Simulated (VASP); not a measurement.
Wanted: the native input for a VASP 6.6.1 run.

| Item | Value |
| --- | --- |
| Task | single point |
| Functional | PBE |
| Potentials or basis | VASP PAW PBE potentials, release 64 (Ti_sv, N) |
| Cutoff | 600 eV |
| k mesh | 8 × 8 × 16 |
| Occupations | gaussian, width 0.1 eV |
| Spin | no spin polarisation |
| Dipole correction | no |
| Further INCAR settings | ALGO = Normal; EDIFF = 1e-06; NBANDS = 25 |

The structure of TiN lies in POSCAR:

```
TiN
1.0
    4.2468499280      0.0000000000      0.0000000000
    0.0000000000      4.2468499280      0.0000000000
   -2.1234249640      0.0000000000      2.1234249640
Ti N
2 2
Direct
    0.0000000000      0.0000000000      0.0000000000
    0.5000000000      0.5000000000      0.0000000000
    0.0000000000      0.5000000000      0.0000000000
    0.5000000000      0.0000000000      0.0000000000
```

These files were run (other wordings do the same):

INCAR

```
SYSTEM = TiN
  PREC = Accurate
  ENCUT = 600
  EDIFF = 1E-6
  ISMEAR = 0
  SIGMA = 0.1
  LREAL = .False.
  LASPH = .True.
  NELM = 120
  ALGO = Normal
  ISIF = 2
  LWAVE = .False.
  LCHARG = .False.
  GGA = PE
  NBANDS = 25
  GGA_COMPAT = .False.
```

KPOINTS

```
Automatic mesh
0
Gamma
  8 8 16
  0 0 0
```

Potentials or basis: VASP PAW PBE potentials, release 64 (Ti_sv, N).

The run is started by

```console
$ cat potpaw_PBE.64/Ti_sv/POTCAR potpaw_PBE.64/N/POTCAR > POTCAR
$ mpirun -np 1 vasp_std > vasp.out
```

It gave:

- Pressure: 0.4 GPa
- Band gap on the k mesh: zero (bands 17 and 18 overlap by 4.72 eV)

It took 6.4 min on 1 thread of Intel Xeon 8481C, on a shared host, peak memory 0.27 GiB.
